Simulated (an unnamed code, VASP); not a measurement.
## Mg5ZnO6: VASP beside the unnamed code

```
Mg Zn O
1.0
     3.01862    0.00000    0.00000
     0.00000    3.01862    0.00000
     0.00000    0.00000   12.79928
Mg Zn O
5 1 6
Direct
  0.00000 0.00000 0.66558
  0.50000 0.50000 0.50000
  0.00000 0.00000 0.33442
  0.50000 0.50000 0.16681
  0.50000 0.50000 0.83319
  0.00000 0.00000 0.00000
  0.00000 0.00000 0.50000
  0.50000 0.50000 0.33402
  0.00000 0.00000 0.16910
  0.50000 0.50000 0.00000
  0.00000 0.00000 0.83090
  0.50000 0.50000 0.66598
```

Alike in both runs: task relaxation of cell and atoms; functional PBE; k mesh 8 × 8 × 2; no spin polarisation.

|  | VASP | unnamed code |
| --- | --- | --- |
| version | VASP 6.6.1 | unnamed code |
| potentials or method | VASP PAW PBE potentials, release 64 (Mg, Zn, O) | scalar-relativistic, plane waves, PAW |
| plane-wave cutoff (eV) | 600 | 420 |
| occupations | gaussian, width 0.01 eV | fixed |
| valence electrons in the cell | 58 | 98 |

|  | VASP | unnamed code | unnamed code less VASP |
| --- | --- | --- | --- |
| gap on the k mesh at the Fermi level, each at its own relaxed structure (eV) | 2.67 | 2.68 | +0.009 |
| relaxed volume (Å³/atom) | 9.68 | 9.72 | +0.043 |
| relaxed length of the cell vector where the two differ most in proportion (Å) | 3.014 | 3.018 | +0.0045 |

VASP's potentials hold 58 valence electrons a cell and the unnamed code's 98, so a difference there can come from the potentials and not from the codes.

How long it took:

- unnamed code: 137 s of wall time on 1 thread of an Intel Xeon at 2.5 GHz (Skylake/Cascade Lake), started by `dft run input.yaml --threads 1 --pin off --max-ram 2560MiB --backend cpu --events-out ev --progress --plain --runs-dir out`.

Each time is that of a single run on a host shared with other jobs, which can slow it. The unnamed code's time covers its whole relaxation, of 4 steps. The unnamed code was a development build. These times show the scale of the cost.
